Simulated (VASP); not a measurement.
# V in VASP: relaxation of the atoms with PBE

Aim: the relaxation of the atoms of V with PBE.

Everything below comes from runs of VASP 6.6.1. Logs are shortened: lines on timing, memory, paths and dates and some standing lists are left out, and cuts for length are marked.

**1. The cell of the first run**

The cell holds a slab with vacuum, 5 atoms: a = 2.997 Å, b = 2.997 Å, c = 21.994 Å, α = 90.00°, β = 90.00°, γ = 90.00°.

**2. Relaxation of the atoms, PBE**

Input file INCAR:

```
SYSTEM = V
  PREC = Accurate
  ENCUT = 450
  EDIFF = 1E-7
  ISMEAR = -1
  SIGMA = 0.05
  LREAL = .FALSE.
  LASPH = .TRUE.
  NELM = 120
  ALGO = Normal
  ISIF = 2
  LWAVE = .FALSE.
  LCHARG = .FALSE.
  LDIPOL = .TRUE.
  IDIPOL = 3
  DIPOL = 0.5 0.5 0.500
  GGA = PE
  IBRION = 2
  NSW = 60
  EDIFFG = -0.01
  GGA_COMPAT = .FALSE.
  NELMIN = 4
  NELMDL = -8
```

Input file KPOINTS:

```
Automatic mesh
0
G
  11 11 1
  0 0 0
```

Input file POSCAR:

```
V
1.0
    2.9970992481      0.0000000000      0.0000000000
    0.0000000000      2.9970992481      0.0000000000
    0.0000000000      0.0000000000     21.9942000000
V
5
Direct
    0.0000000000      0.0000000000      0.3637322910
    0.5000000000      0.5000000000      0.4318661453
    0.0000000000      0.0000000000      0.5000000000
    0.5000000000      0.5000000000      0.5681338547
    0.0000000000      0.0000000000      0.6362677090
```

Potentials or basis: VASP PAW PBE potentials, release 64 (V_sv).

On the command line:

```bash
$ cat potpaw_PBE.64/V_sv/POTCAR > POTCAR
$ mpirun -np 1 vasp_std > vasp.out
```

OUTCAR:

```text
SYSTEM = V
   PREC = Accurate
   ENCUT = 450
   EDIFF = 1E-7
   ISMEAR = -1
   LREAL = .FALSE.
   LASPH = .TRUE.
   NELM = 120
   ISIF = 2
   GGA = PE
   IBRION = 2
   NSW = 60
   EDIFFG = -0.01
   NELMIN = 4
   NELMDL = -8

 ion  position               nearest neighbor table
   1  0.000  0.000  0.364-   2 2.60   2 2.60   2 2.60   2 2.60
   2  0.500  0.500  0.432-   1 2.60   1 2.60   1 2.60   1 2.60   3 2.60   3 2.60   3 2.60   3 2.60

   3  0.000  0.000  0.500-   2 2.60   4 2.60   2 2.60   4 2.60   2 2.60   4 2.60   2 2.60   4 2.60

   4  0.500  0.500  0.568-   5 2.60   5 2.60   5 2.60   5 2.60   3 2.60   3 2.60   3 2.60   3 2.60

   5  0.000  0.000  0.636-   4 2.60   4 2.60   4 2.60   4 2.60

  LATTYP: Found a simple tetragonal cell.
 ALAT       =     2.9970992481
 C/A-ratio  =     7.3384957185

  Lattice vectors:

 A1 = (   2.9970992481,   0.0000000000,   0.0000000000)
 A2 = (   0.0000000000,   2.9970992481,   0.0000000000)
 A3 = (   0.0000000000,   0.0000000000,  21.9942000000)

Analysis of symmetry for initial positions (statically):
=====================================================================
 Subroutine PRICEL returns:
 Original cell was already a primitive cell.

 Routine SETGRP: Setting up the symmetry group for a
 simple tetragonal supercell.

 Subroutine GETGRP returns: Found 16 space group operations
 (whereof 16 operations were pure point group operations)
 out of a pool of 16 trial point group operations.

The static configuration has the point symmetry D_4h.

Analysis of symmetry for dynamics (positions and initial velocities):
=====================================================================
 Subroutine PRICEL returns:
 Original cell was already a primitive cell.

 Routine SETGRP: Setting up the symmetry group for a
 simple tetragonal supercell.

 Subroutine GETGRP returns: Found 16 space group operations
 (whereof 16 operations were pure point group operations)
 out of a pool of 16 trial point group operations.

The dynamic configuration has the point symmetry D_4h.

 Subroutine INISYM returns: Found 16 space group operations
 (whereof 16 operations are pure point group operations),
 and found     1 'primitive' translations

----------------------------------------------------------------------------------------

                                     Primitive cell

  volume of cell :     197.5652

  direct lattice vectors                    reciprocal lattice vectors
     2.997099248  0.000000000  0.000000000     0.333655951  0.000000000  0.000000000
     0.000000000  2.997099248  0.000000000     0.000000000  0.333655951  0.000000000
     0.000000000  0.000000000 21.994200000     0.000000000  0.000000000  0.045466532

  length of vectors
     2.997099248  2.997099248 21.994200000     0.333655951  0.333655951  0.045466532

  position of ions in fractional coordinates (direct lattice)
     0.000000000  0.000000000  0.363732291
     0.500000000  0.500000000  0.431866145
     0.000000000  0.000000000  0.500000000
     0.500000000  0.500000000  0.568133855
     0.000000000  0.000000000  0.636267709

  ion indices of the primitive-cell ions
   primitive index   ion index
                 1           1
                 2           2
                 3           3
                 4           4
                 5           5

----------------------------------------------------------------------------------------

 KPOINTS: Automatic mesh

Automatic generation of k-mesh.
 Grid dimensions read from file:
 generate k-points for:   11   11    1

[... 44 lines left out ...]
   dimension x,y,z NGX =    24 NGY =   24 NGZ =  160
   dimension x,y,z NGXF=    48 NGYF=   48 NGZF=  320
   ions per type =               5
   NGX,Y,Z   is equivalent  to a cutoff of  13.31, 13.31, 12.09 a.u.
   NGXF,Y,Z  is equivalent  to a cutoff of  26.63, 26.63, 24.19 a.u.
 SYSTEM =  V
   PREC   = accura    normal or accurate (medium, high low for compatibility)
   ISTART =      0    job   : 0-new  1-cont  2-samecut
   ICHARG =      2    charge: 1-file 2-atom 10-const
   ISPIN  =      1    spin polarized calculation?
   LNONCOLLINEAR =      F non collinear calculations
   LSORBIT =      F    spin-orbit coupling
   LASPH  =      T    aspherical Exc in radial PAW
   ENCUT  =  450.0 eV  33.07 Ry    5.75 a.u.   5.18  5.18 38.04*2*pi/ulx,y,z
   NELM   =    120;   NELMIN=  4; NELMDL= -8     # of ELM steps
   EDIFF  = 0.1E-06   stopping-criterion for ELM
   LREAL  =      F    real-space projection
   EDIFFG = -.1E-01   stopping-criterion for IOM
   NSW    =     60    number of steps for IOM
   IBRION =      2    ionic relax: 0-MD 1-quasi-New 2-CG
   NFREE  =      1    steps in history (QN), initial steepest desc. (CG)
   ISIF   =      2    stress and relaxation
   ISYM   =      2    0-nonsym 1-usesym 2-fastsym
   POTIM  = 0.5000    time-step for ionic-motion
   TEBEG  =    0.0;   TEEND  =   0.0 temperature during run
   PSTRESS=    0.0 pullay stress
   NELECT =      65.0000    total number of electrons
   NUPDOWN=      -1.0000    fix difference up-down
   EMIN   =  10.00;   EMAX   =-10.00  energy-range for DOS
   EFERMI =   0.00;   METHOD = LEGACY
   ISMEAR =    -1;   SIGMA  =   0.05  broadening in eV -4-tet -1-fermi 0-gaus
   EFERMI_NEDOS =   21; number of points for ismear=-14 and -15
   IALGO  =     38    algorithm
   IMIX   =      4    mixing-type and parameters
     AMIX     =   0.40;   BMIX     =  1.00
     AMIX_MAG =   1.60;   BMIX_MAG =  1.00
  volume/ion in A,a.u.               =      39.51       266.65
  Fermi-wavevector in a.u.,A,eV,Ry     =   1.130167  2.135705 17.378403  1.277277
  Thomas-Fermi vector in A             =   2.266862
   LORBIT       =      0    0 simple, 1 ext, 2 COOP (PROOUT), +10 PAW based schemes
   GGA     = PE    functional components
   LHFCALC =     F    Hartree Fock is set to
   AEXX    =    0.0000 exact exchange contribution
   IVDW    =     0    specifies the selected vdW correction
   LEPSILON=     F    determine dielectric tensor
   LRPA    =     F    only Hartree local field effects (RPA)
 conjugate gradient relaxation of ions
 non-spin polarized calculation
  energy-cutoff  :      450.00
  volume of cell :      197.57
 maximum number of plane-waves:      4349
 NGX is ok and might be reduce to    24

--------------------------------------- Ionic step        1  -------------------------------------------

 number of electron      64.9999986 magnetization

 Free energy of the ion-electron system (eV)
  ---------------------------------------------------
  ext. energy  EPLUGINS =         0.00000000
  ---------------------------------------------------
  free energy    TOTEN  =       -42.07094610 eV

  energy without entropy =      -42.01212823  energy(sigma->0) =      -42.04153717

------------------------ aborting loop because EDIFF is reached ----------------------------------------

  FORCE on cell =-STRESS in cart. coord.  units (eV):
  Direction    XX          YY          ZZ          XY          YZ          ZX
  --------------------------------------------------------------------------------------
  -------------------------------------------------------------------------------------
  Total       -5.0696143     -5.0696143     -4.0234631      0.0000000      0.0000000      0.0000000
  in kB      -41.1126129    -41.1126129    -32.6287312      0.0000000      0.0000000      0.0000000
  external PRESSURE =     -38.2846523 kB  Pullay stress =       0.0000000 kB
[... 98 lines left out ...]
  FREE ENERGIE OF THE ION-ELECTRON SYSTEM (eV)
  ---------------------------------------------------
  free  energy   TOTEN  =       -42.2652095065 eV

  energy  without entropy=      -42.2121411913  energy(sigma->0) =      -42.23867535

[... ionic steps 4 to 7 ...]

--------------------------------------- Ionic step        8  -------------------------------------------

 number of electron      64.9999982 magnetization

------------------------ aborting loop because EDIFF is reached ----------------------------------------
[... 34 lines left out ...]
--------------------------------------- Ionic step        9  -------------------------------------------

 number of electron      64.9999981 magnetization

 dipolmoment           0.000000      0.000000     -0.000000 electrons x Angstroem

------------------------ aborting loop because EDIFF is reached ----------------------------------------

  FORCE on cell =-STRESS in cart. coord.  units (eV):
  Direction    XX          YY          ZZ          XY          YZ          ZX
  --------------------------------------------------------------------------------------
  -------------------------------------------------------------------------------------
  Total       -1.7234321     -1.7234321     -0.4053216      0.0000000      0.0000000      0.0000000
  in kB      -13.9763687    -13.9763687     -3.2870018      0.0000000      0.0000000      0.0000000
  external PRESSURE =     -10.4132464 kB  Pullay stress =       0.0000000 kB
[... 26 lines left out ...]
--------------------------------------- Ionic step       10  -------------------------------------------

 number of electron      64.9999981 magnetization

 dipolmoment           0.000000      0.000000      0.000000 electrons x Angstroem

 Free energy of the ion-electron system (eV)
  ---------------------------------------------------
  ext. energy  EPLUGINS =         0.00000000
  ---------------------------------------------------
  free energy    TOTEN  =       -42.30864486 eV

  energy without entropy =      -42.25734258  energy(sigma->0) =      -42.28299372

 E-fermi :   1.0497     XC(G=0):  -5.3650

 val. band max:        1.0223247714   @ k =   0.1818   0.0000   0.0000
 cond. band min:       1.0670525259   @ k =   0.4545   0.1818   0.0000
 fundamental gap:      0.0447277545
 Fermi energy:         1.0497310825

 k-point     1 :       0.0000    0.0000    0.0000
  band No.  band energies     occupation
      1     -63.0157      2.00000
      2     -63.0102      2.00000
      3     -62.7430      2.00000
      4     -62.4457      2.00000
      5     -62.4135      2.00000
      6     -36.9830      2.00000
[... 871 lines left out ...]
     38       2.9008      0.00000
     39       3.4157      0.00000

------------------------ aborting loop because EDIFF is reached ----------------------------------------

 vacuum level on the upper side and lower side of the slab       (xc-potential included)        -0.005        -0.005

  FORCE on cell =-STRESS in cart. coord.  units (eV):
  Direction    XX          YY          ZZ          XY          YZ          ZX
  --------------------------------------------------------------------------------------
  -------------------------------------------------------------------------------------
  Total       -1.6945280     -1.6945280     -0.3922076      0.0000000      0.0000000     -0.0000000
  in kB      -13.7419674    -13.7419674     -3.1806524      0.0000000      0.0000000     -0.0000000
  external PRESSURE =     -10.2215291 kB  Pullay stress =       0.0000000 kB
[... 20 lines left out ...]
  FREE ENERGIE OF THE ION-ELECTRON SYSTEM (eV)
  ---------------------------------------------------
  free  energy   TOTEN  =       -42.3086448566 eV

  energy  without entropy=      -42.2573425847  energy(sigma->0) =      -42.28299372

 reached required accuracy - stopping structural energy minimisation

 vacuum level on the upper side and lower side of the slab         4.760         4.760
```

Wall time 58 min (1 thread of Intel Xeon 8259CL, shared host); peak memory 0.31 GiB.

Results:

- Free energy: -42.3086 eV
- Energy gained by relaxing: 47.5 meV/atom
- Ionic steps: 10
- Band gap on the k mesh: zero (an odd number of electrons rules out a gap without spin polarisation)

Forces in eV/Å, atoms in the order of the input:
```
V    0.000  0.000  0.003
V    0.000  0.000  0.003
V    0.000  0.000  0.000
V    0.000  0.000 -0.003
V    0.000  0.000 -0.003
```

The path:
```csv
step,energy change (eV),largest force (eV/Å),pressure (GPa)
1,0.0000,1.0954,-3.83
2,-0.1555,0.6772,-3.11
3,-0.1943,0.3105,-2.48
4,-0.1947,0.3020,-2.41
5,-0.2111,0.2528,-2.10
6,-0.2369,0.0822,-1.14
7,-0.2375,0.0469,-0.95
8,-0.2375,0.0525,-0.98
9,-0.2377,0.0198,-1.04
10,-0.2377,0.0030,-1.02
```

Final structure:
```
V
1.0
     2.99710    0.00000    0.00000
     0.00000    2.99710    0.00000
     0.00000    0.00000   21.99420
V
5
Cartesian
  0.0000 0.0000 8.1802
  1.4985 1.4985 9.4745
  0.0000 0.0000 10.9971
  1.4985 1.4985 12.5197
  0.0000 0.0000 13.8140
```

Levels at points of the mesh, in eV from the Fermi level:
| k point | band 29 | band 30 | band 31 | band 32 | band 33 | band 34 | band 35 | band 36 | band 37 | band 38 |
| --- | --- | --- | --- | --- | --- | --- | --- | --- | --- | --- |
| (0.00, 0.00, 0.00) | 0.05 | 0.11 | 0.19 | 0.32 | 0.32 | 0.42 | 0.42 | 0.53 | 0.65 | 0.65 |

The gap in the log of VASP goes by the Fermi energy; the results here count the filled bands.